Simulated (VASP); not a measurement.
# Nb: single point with PBEsol

Nb:

```
Nb
1.0
    -1.63706    1.63706    1.63706
     1.63706   -1.63706    1.63706
     1.63706    1.63706   -1.63706
Nb
1
Direct
  0.00000 0.00000 0.00000
```

* Program: VASP 6.6.1
* Task: single point
* Functional: PBEsol
* Potentials or basis: VASP PAW PBE potentials, release 64 (Nb_sv)
* Cutoff: 500 eV
* k mesh: 16 × 16 × 16
* Occupations: fermi-dirac, width 0.15 eV
* Spin: no spin polarisation

```json
{
 "Pressure": "-0.4 GPa",
 "Band gap on the k mesh": "zero (an odd number of electrons rules out a gap without spin polarisation)"
}
```

Levels at points of the mesh, in eV from the Fermi level:
```tsv
k point	band 3	band 4	band 5	band 6	band 7	band 8	band 9	band 10
(0.00, 0.00, 0.00)	-29.52	-29.52	-6.06	0.32	0.32	0.32	3.32	3.32
(0.50, 0.00, 0.00)	-29.99	-29.54	-3.89	-1.78	2.37	3.37	4.08	6.60
(0.50, 0.50, 0.50)	-30.54	-30.54	-3.93	-3.93	5.79	5.79	5.79	9.24
```

Wall time 16 s on 1 thread of Intel Xeon 8481C, with other jobs on the host, peak memory 0.16 GiB.

Caveat: the PAW data sets were made with another functional, which shifts forces and pressure a little.
